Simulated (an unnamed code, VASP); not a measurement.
Two plane-wave programs on SiC

```xyz
4
Lattice="2.8076 0.0000 0.0000 -1.4038 2.4315 0.0000 0.0000 0.0000 4.9928" Properties=species:S:1:pos:R:3 pbc="T T T"
Si    0.0000    1.6210    0.0554
Si    1.4038    0.8105    2.5518
C     0.0000    1.6210    1.8668
C     1.4038    0.8105    4.3632
```

Alike in both runs: functional LDA; k mesh 12 × 12 × 6; occupations gaussian, width 0.05 eV; no spin polarisation.

The unnamed code relaxed the structure, and its values are those at the end. VASP's run is a single point on that final structure, the one shown.

|  | VASP | unnamed code |
| --- | --- | --- |
| version | VASP 6.6.1 | unnamed code |
| potentials or method | VASP PAW LDA potentials, release 64 (Si, C), cutoff 520 eV | scalar-relativistic, plane waves, PAW |
| valence electrons in the cell | 16 | 16 |

```tsv
	VASP	unnamed code	unnamed code less VASP
gap on the k mesh at the Fermi level (eV)	0.82	0.84	+0.021
least direct gap on the mesh (eV)	4.33	4.35	+0.022
```

LDA's correlation is that of Perdew and Zunger in VASP and of Perdew and Wang (1992) in the unnamed code. The unnamed code's warnings: stress scf threshold loose.

Time and hardware:

- unnamed code: 39 s of wall time on 1 thread of an Arm Neoverse N1, started by `dft run input.yaml --threads 1 --pin off --max-ram 2048MiB --backend cpu --events-out ev --progress --plain --runs-dir out`.

Each time is that of a single run on a host shared with other jobs, which can slow it. The unnamed code's time covers its whole relaxation, of 5 steps. The unnamed code was a development build.
